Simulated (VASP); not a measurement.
Input of a VASP 6.6.1 run:

INCAR

```
SYSTEM = WC
PREC = Accurate
ENCUT = 600
EDIFF = 1E-6
ISMEAR = 0
SIGMA = 0.05
LREAL = .False.
LASPH = .True.
NELM = 120
ALGO = Normal
ISIF = 2
LWAVE = .False.
LCHARG = .False.
NBANDS = 16
GGA_COMPAT = .False.
```

KPOINTS

```
Automatic mesh
0
Gamma
  10 10 8
  0 0 0
```

Contents of POSCAR:

```
WC
1.0
    2.8852818637      0.0000000000      0.0000000000
   -1.4426409319      2.4987273911      0.0000000000
    0.0000000000      0.0000000000      2.8096268950
W C
1 1
Direct
    0.0000000000      0.0000000000      0.0000000000
    0.6666666667      0.3333333333      0.5000000000
```

Potentials or basis: VASP PAW LDA potentials, release 64 (W_sv, C).

Command:

```sh
$ cat potpaw_LDA.64/W_sv/POTCAR potpaw_LDA.64/C/POTCAR > POTCAR
$ mpirun -np 1 vasp_std > vasp.out
```

Task: Predict the pressure.

Result: 2.6 GPa.

Task: Predict the band gap on the k mesh.

Result: Zero (bands 9 and 10 overlap by 1.24 eV).

Stress tensor (GPa, compression positive):
```
2.48 0.00 0.00
0.00 2.48 0.00
0.00 0.00 2.92
```

Caveat: spin-orbit coupling is left out, which moves the levels of the heavy elements.

Timing: the LDA single point behind this (2 atoms in its input) took 19 s (wall time) on one MPI rank of Intel Xeon 8481C. The host was shared with other jobs, which can slow a run.
